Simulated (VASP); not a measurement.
**CoO: single point with r2SCAN+U**

Crystal: CoO.

```
CELL_PARAMETERS angstrom
2.63144 0.00000 0.00000
0.00000 2.63144 0.00000
0.00000 0.00000 2.63144
ATOMIC_POSITIONS crystal
Co 0.00000 0.00000 0.00000
O 0.50000 0.50000 0.50000
```

- Program: VASP 6.6.1
- Task: single point
- Functional: r2SCAN
- Potentials or basis: VASP PAW PBE potentials, release 64 (Co, O)
- Cutoff: 520 eV
- k mesh: 10 × 10 × 10
- Occupations: gaussian, width 0.02 eV
- Spin: no spin polarisation
- Hubbard terms: Co d U = 3.32 eV
- Dipole correction: no
- Further INCAR settings: ALGO = Normal; EDIFF = 1e-06; NBANDS = 14

```yaml
Pressure: -24.2 GPa
```

Levels at points of the mesh, in eV from the Fermi level:
```csv
k point,band 4,band 5,band 6,band 7,band 8,band 9,band 10,band 11
"(0.00, 0.00, 0.00)",-2.91,-2.91,-2.91,-0.08,-0.08,-0.08,1.71,16.02
"(0.50, 0.00, 0.00)",-3.70,-3.44,-1.08,0.01,1.03,1.03,7.30,9.08
"(0.50, 0.50, 0.00)",-3.25,-2.05,-0.97,-0.93,-0.72,-0.72,6.91,12.38
"(0.50, 0.50, 0.50)",-6.69,-0.93,-0.93,1.34,1.34,1.34,8.09,8.09
```

Eigenvalues of the final occupation matrices:
```
    site  spin  trace               eigenvalues
site 1 d     1   3.71  0.60 0.60 0.60 0.95 0.95
site 1 d     2   3.71  0.60 0.60 0.60 0.95 0.95
```

Wall time 27 s on 1 thread of AMD EPYC 9R45 96-Core Processor (Zen 5), with other jobs on the host, peak memory 0.11 GiB.

Caveat: the PAW data sets were made with another functional, which shifts forces and pressure a little; an odd number of electrons without spin polarisation forces a metal; a magnetic or distorted state may lie lower; the run has no spin polarisation; U without spin polarisation on a metal has little footing. Spin polarisation is off, so any magnetic state and its effect on volume and gap are missing.
